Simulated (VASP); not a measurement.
Al2Si3, 5 atoms in the cell. The structure is trigonal, space group P-3m1 (No. 164). Conventional cell: a = 4.094 Å, b = 4.094 Å, c = 4.944 Å, α = 90.00°, β = 90.00°, γ = 120.00°. Within 3.2 Å of Al (site symmetry 3m) lie 8 Si at 2.41 to 2.64 Å and 3 Al at 2.73 Å. Si (site symmetry -3m) has 6 Al at 2.46 Å and 6 Si at 3.00 Å within 3.2 Å. Si (site symmetry 3m) has 5 Al at 2.41 to 2.64 Å and 6 Si at 2.67 to 3.00 Å within 3.2 Å. 

```yaml
Program: VASP 6.6.1
Task: single point
Functional: PBE
Potentials_or_basis: VASP PAW PBE potentials, release 64 (Al, Si)
Cutoff: 500 eV
k_mesh: 6 × 6 × 4
Occupations: gaussian, width 0.1 eV
Spin: no spin polarisation
Dipole_correction: no
Further_INCAR_settings: ALGO = Normal; EDIFF = 1e-06; NBANDS = 17
```

Potentials or basis: VASP PAW PBE potentials, release 64 (Al, Si).

Launch:

```console
$ cat potpaw_PBE.64/Al/POTCAR potpaw_PBE.64/Si/POTCAR > POTCAR
$ mpirun -np 1 vasp_std > vasp.out
```

Hardware: 1 thread of Intel Xeon 8481C, with other jobs on the host.

Estimate the wall time of this run.

Run time: 20 s on 1 thread of Intel Xeon 8481C, with other jobs on the host, peak memory 0.18 GiB. Counts: scf iterations 12, k points 24.
